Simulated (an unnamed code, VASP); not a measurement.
## Two plane-wave programs on P

```
CELL_PARAMETERS angstrom
1.75394 -1.85013 0.00000
1.75394 1.85013 0.00000
0.00000 0.00000 2.84069
ATOMIC_POSITIONS crystal
P 0.00000 0.00000 0.00000
```

Alike in both runs: task relaxation of cell and atoms; functional PBE; k mesh 6 × 6 × 6; occupations gaussian, width 0.1 eV; no spin polarisation.

```csv
,VASP,unnamed code
version,VASP 6.6.1,unnamed code
potentials or method,"VASP PAW PBE potentials, release 64 (P), cutoff 600 eV","scalar-relativistic, plane waves, PAW"
valence electrons in the cell,5,5
```

The unnamed code gave:

| Item | Value |
| --- | --- |
| gap on the k mesh at the Fermi level, each at its own relaxed structure (eV) | none |
| relaxed volume (Å³/atom) | 14.62 |
| relaxed cell length with the largest relative difference (Å) | 2.495 |

Problem. Estimate VASP's values.

Solution. gap on the k mesh at the Fermi level, each at its own relaxed structure (eV): none; relaxed volume (Å³/atom): 14.60; relaxed cell length with the largest relative difference (Å): 2.494.

A gap of «none» marks a metal or a gap that the smearing closes.

The k mesh is coarse, so the values compare programs but aren't converged. Noted on VASP's run: the volume moved by over 15 %.

Run times:

- unnamed code: 14 s of wall time on 1 thread of an Arm Neoverse N1, started by `dft run input.yaml --threads 1 --pin off --max-ram 2560MiB --backend cpu --events-out ev --progress --plain --runs-dir out`.

Each run was timed once on a host shared with other jobs, which can slow it. The unnamed code's time covers its whole relaxation, of 11 steps. The unnamed code was a development build. These times show the scale of the cost.
